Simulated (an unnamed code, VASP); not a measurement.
Y5F: VASP beside the unnamed code

The input INCAR:

```
PREC = Accurate ; ENCUT = 600
EDIFF = 1E-6 ; ISMEAR = 0
SIGMA = 0.1 ; LREAL = False
LASPH = True ; NELM = 60
ALGO = Normal ; ISIF = 3
LWAVE = False ; LCHARG = False
GGA = PE ; IBRION = 2
NSW = 100 ; EDIFFG = -0.01
```

File KPOINTS:

```
Automatic mesh
0
Gamma
  12 12 2
```

Contents of POSCAR:

```
Y5F
1.0
    3.5643056293      0.0000000000      0.0000000000
   -1.7821528146      3.0867792218      0.0000000000
    0.0000000000      0.0000000000     15.1005429204
Y F
5 1
Direct
    0.6666666667      0.3333333333      0.8790290699
    0.0000000000      0.0000000000      0.6929257207
    0.6666666667      0.3333333333      0.5000000000
    0.0000000000      0.0000000000      0.3070742793
    0.6666666667      0.3333333333      0.1209709301
    0.0000000000      0.0000000000      0.0000000000
```

Input for the unnamed code:

```yaml
crystal:
  lattice:
    - [3.5643056293, 0.0, 0.0]
    - [-1.7821528146, 3.0867792218, 0.0]
    - [0.0, 0.0, 15.1005429204]
  atoms:
    - { symbol: "Y", position: [0.6666666667, 0.3333333333, 0.8790290699] }
    - { symbol: "Y", position: [0.0, 0.0, 0.6929257207] }
    - { symbol: "Y", position: [0.6666666667, 0.3333333333, 0.5] }
    - { symbol: "Y", position: [0.0, 0.0, 0.3070742793] }
    - { symbol: "Y", position: [0.6666666667, 0.3333333333, 0.1209709301] }
    - { symbol: F, position: [0.0, 0.0, 0.0] }
basis:
  ecutwfc: 420
kpoints:
  mp_grid: { grid: [12, 12, 2] }
hamiltonian:
  xc: pbe
scf:
  occupations: { method: gaussian, width: 0.1 }
output:
  forces: true
  stress: true
  eigenvalues: true
relax:
  adjacent_minimum: "off"
  f_tol: 0.01
  max_steps: 80
  cell: { stress_tol: 0.05 }
```

Change from the starting cell: species swapped into the MgCd5 type (P-6m2, No. 187).

Alike in both runs: task relaxation of cell and atoms; functional PBE; k mesh 12 × 12 × 2; occupations gaussian, width 0.1 eV; no spin polarisation.

|  | VASP | unnamed code |
| --- | --- | --- |
| version | VASP 6.6.1 | unnamed code |
| potentials or method | VASP PAW PBE potentials, release 64 (Y_sv, F) | scalar-relativistic, plane waves, PAW |
| plane-wave cutoff (eV) | 600 | 420 |
| valence electrons in the cell | 62 | 62 |

The unnamed code gave:

| Quantity | Value |
| --- | --- |
| gap on the k mesh at the Fermi level, each at its own relaxed structure (eV) | none |
| relaxed volume (Å³/atom) | 27.70 |
| relaxed length of the cell vector where the two differ most in proportion (Å) | 14.891 |

Problem. Which values does VASP return?

Solution. gap on the k mesh at the Fermi level, each at its own relaxed structure (eV): none; relaxed volume (Å³/atom): 27.61; relaxed length of the cell vector where the two differ most in proportion (Å): 14.864.

A gap of «none» marks a metal or a gap that the smearing closes.

How long it took:

|  | VASP | unnamed code |
| --- | --- | --- |
| wall time | not given | 120 s |
| run on | 1 core | 1 thread |
| processor | Intel Xeon Platinum 8259CL (Skylake/Cascade Lake) | Arm Neoverse V2 |
| launch command | `mpirun -np 1 vasp_std > vasp.out` | `dft run input.yaml --threads 1 --pin off --max-ram 2560MiB --backend cpu --events-out ev --progress --plain --runs-dir out` |

Each run was timed once on a shared host, so it is rough. The unnamed code's time covers its whole relaxation, of 5 steps. The unnamed code was a development build. These times show the scale of the cost.
